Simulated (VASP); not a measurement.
Wanted: the native input for a VASP 6.6.1 run.

| Property | Result |
| --- | --- |
| Task | single point |
| Functional | r2SCAN |
| Potentials or basis | VASP PAW PBE potentials, release 64 (Li_sv, S) |
| Cutoff | 520 eV |
| k mesh | 8 × 8 × 8 |
| Occupations | gaussian, width 0.05 eV |
| Spin | no spin polarisation |
| Dipole correction | no |
| Further INCAR settings | ALGO = Normal; EDIFF = 1e-07; NBANDS = 13 |

Crystal: Li2S.

```
Li S
1.0
     0.00000    2.84528    2.84528
     2.84528    0.00000    2.84528
     2.84528    2.84528    0.00000
Li S
2 1
Direct
  0.25000 0.25000 0.19573
  0.75000 0.75000 0.69573
  0.00000 0.00000 0.02349
```

This cell differs from its parent crystal: mode 4 frozen in at -0.154 Å and mode 5 at -0.154 Å (largest displacements).

One way to write it, as run:

POSCAR

```
Li2S
1.0
    0.0000000000      2.8452833938      2.8452833938
    2.8452833938      0.0000000000      2.8452833938
    2.8452833938      2.8452833938      0.0000000000
Li S
2 1
Direct
    0.2500000000      0.2500000000      0.1957347552
    0.7500000000      0.7500000000      0.6957347552
    0.0000000000      0.0000000000      0.0234934996
```

INCAR.step1

```
SYSTEM = Li2S
  PREC = Accurate
  ENCUT = 520
  ISMEAR = 0
  SIGMA = 0.05
  LREAL = .FALSE.
  LASPH = .TRUE.
  NELM = 100
  NBANDS = 13
  GGA = PE
  ALGO = Normal
  EDIFF = 1E-4
  LWAVE = .TRUE.
  LCHARG = .FALSE.
```

INCAR.step2

```
SYSTEM = Li2S
  PREC = Accurate
  ENCUT = 520
  EDIFF = 1E-7
  ISMEAR = 0
  SIGMA = 0.05
  LREAL = .FALSE.
  LASPH = .TRUE.
  NELM = 100
  ALGO = Normal
  ISIF = 2
  LWAVE = .FALSE.
  LCHARG = .TRUE.
  METAGGA = R2SCAN
  LMIXTAU = .TRUE.
  LELF = .TRUE.
  LVHAR = .TRUE.
  NBANDS = 13
  ISTART = 1
```

KPOINTS

```
Automatic mesh
0
G
  8 8 8
  0 0 0
```

Potentials or basis: VASP PAW PBE potentials, release 64 (Li_sv, S).

Run with:

```console
$ cat potpaw_PBE.64/Li_sv/POTCAR potpaw_PBE.64/S/POTCAR > POTCAR
$ cp INCAR.step1 INCAR
$ mpirun -np 1 vasp_std > vasp.out
$ cp INCAR.step2 INCAR
$ mpirun -np 1 vasp_std > vasp.out
```

Results of the run:

| Property | Result |
| --- | --- |
| Largest force | 1.458 eV/Å |
| Band gap on the k mesh | 3.72 eV, indirect (least direct gap 4.93 eV) |

Caveat: the cell differs from its parent crystal (mode 4 frozen in at -0.154 Å and mode 5 at -0.154 Å (largest displacements)); the PAW data sets were made with another functional, which shifts forces and pressure a little.

Run time: 5.1 min on 1 thread of AMD EPYC 7R13 Processor (Zen 3), with other jobs on the host, peak memory 0.17 GiB.
